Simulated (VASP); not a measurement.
Set up this calculation in VASP 6.6.1, as the native input.

| Property | Result |
| --- | --- |
| Task | single point |
| Functional | PBE |
| Potentials or basis | VASP PAW PBE potentials, release 64 (Al) |
| Cutoff | 500 eV |
| k mesh | 26 × 26 × 26 |
| Occupations | gaussian, width 0.1 eV |
| Spin | no spin polarisation |
| Dipole correction | no |
| Further INCAR settings | ALGO = Normal; EDIFF = 1e-06; NBANDS = 8 |

The structure of Al lies in POSCAR:

```
Al
1.0
    0.0000000000      2.0199475006      2.0199475006
    2.0199475006      0.0000000000      2.0199475006
    2.0199475006      2.0199475006      0.0000000000
Al
1
Direct
    0.0000000000      0.0000000000      0.0000000000
```

These files were run (other wordings do the same):

INCAR

```
SYSTEM = Al
PREC = Accurate
ENCUT = 500
EDIFF = 1E-6
ISMEAR = 0
SIGMA = 0.1
LREAL = .False.
LASPH = .True.
NELM = 120
ALGO = Normal
ISIF = 2
LWAVE = .False.
LCHARG = .False.
GGA = PE
NBANDS = 8
GGA_COMPAT = .False.
```

KPOINTS

```
Automatic mesh
0
Gamma
  26 26 26
  0 0 0
```

Potentials or basis: VASP PAW PBE potentials, release 64 (Al).

Launch:

```bash
$ cat potpaw_PBE.64/Al/POTCAR > POTCAR
$ mpirun -np 1 vasp_std > vasp.out
```

It gave:

The pressure is 0.0 GPa. The band gap on the k mesh is zero (an odd number of electrons rules out a gap without spin polarisation).

Run time: 35 s on 1 thread of Intel(R) Xeon(R) Processor (Emerald Rapids) (shared host), peak memory 0.18 GiB.
